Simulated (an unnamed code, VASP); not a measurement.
**One calculation of Bi2TeSe2, two programs**

Contents of INCAR:

```
SYSTEM = Bi2TeSe2
PREC = Accurate
ENCUT = 520
EDIFF = 1E-7
ISMEAR = -1
SIGMA = 0.05
LREAL = .False.
LASPH = .True.
NELM = 80
ALGO = Normal
ISIF = 2
LWAVE = .False.
LCHARG = .True.
GGA = PS
LELF = .True.
LVHAR = .True.
NBANDS = 32
```

The input KPOINTS:

```
Automatic mesh
0
Gamma
  7 7 7
  0 0 0
```

POSCAR

```
Bi2TeSe2
1.0
    2.1053513970      1.2155251958      9.7766552961
   -2.1053513970      1.2155251958      9.7766552961
    0.0000000000     -2.4310503916      9.7766552961
Bi Te Se
2 1 2
Direct
    0.6019400000      0.6019400000      0.6019400000
    0.3980600000      0.3980600000      0.3980600000
    0.0000000000      0.0000000000      0.0000000000
    0.7884000000      0.7884000000      0.7884000000
    0.2116000000      0.2116000000      0.2116000000
```

The input input.yaml:

```yaml
crystal:
  lattice:
    - [2.105351397, 1.2155251958, 9.7766552961]
    - [-2.105351397, 1.2155251958, 9.7766552961]
    - [0.0, -2.4310503916, 9.7766552961]
  atoms:
    - { symbol: Bi, position: [0.60194, 0.60194, 0.60194] }
    - { symbol: Bi, position: [0.39806, 0.39806, 0.39806] }
    - { symbol: Te, position: [0.0, 0.0, 0.0] }
    - { symbol: Se, position: [0.7884, 0.7884, 0.7884] }
    - { symbol: Se, position: [0.2116, 0.2116, 0.2116] }
kpoints:
  mp_grid: { grid: [7, 7, 7] }
scf:
  occupations: { method: fermi_dirac, width: 0.05 }
hamiltonian:
  xc: pbesol
  pseudopotentials: { kind: all_electron, lapw: { basis_error: 0.001 } }
output:
  forces: true
  stress: true
  eigenvalues: true
```

Change from the starting cell: volume scaled by 1.02.

Alike in both runs: task single point; functional PBEsol; k mesh 7 × 7 × 7; occupations fermi-dirac, width 0.05 eV; no spin polarisation.

|  | VASP | unnamed code |
| --- | --- | --- |
| version | VASP 6.6.1 | unnamed code |
| potentials or method | VASP PAW PBE potentials, release 64 (Bi_d, Te, Se), cutoff 520 eV | all-electron LAPW, scalar-relativistic |

```tsv
	VASP	unnamed code	unnamed code less VASP
gap on the k mesh at the Fermi level (eV)	0.44	0.44	-0.002
least direct gap on the mesh (eV)	0.44	0.44	-0.002
pressure (GPa)	0.6	0.6	-0.01
traceless stress, the component that is largest in VASP (GPa)	0.15	0.15	-0.004
rms of the force components (eV/Å)	0.685	0.688	+0.0027
```

VASP's potentials were made for PBE, not for PBEsol. Atom by atom the forces differ by 0.004 eV/Å (rms over components). The unnamed code ran all-electron here, and VASP with PAW potentials.

Neither program's run includes spin-orbit coupling.

Cost of the runs:

|  | VASP | unnamed code |
| --- | --- | --- |
| wall time | not given | 19 s |
| run on | 1 core | 4 threads |
| processor | Intel Xeon Platinum 8375C (Ice Lake) | Intel Xeon 6975P-C (Granite Rapids) |
| launch command | `mpirun -np 1 vasp_std > vasp.out` | `dft run input.yaml --threads 4 --pin off --max-ram 12288MiB --backend cpu --events-out ev --progress --plain --runs-dir out` |

Each run was timed once on a host shared with other jobs, which can slow it. A run may also have computed things that aren't shown. The unnamed code was a development build. These times show the scale of the cost.
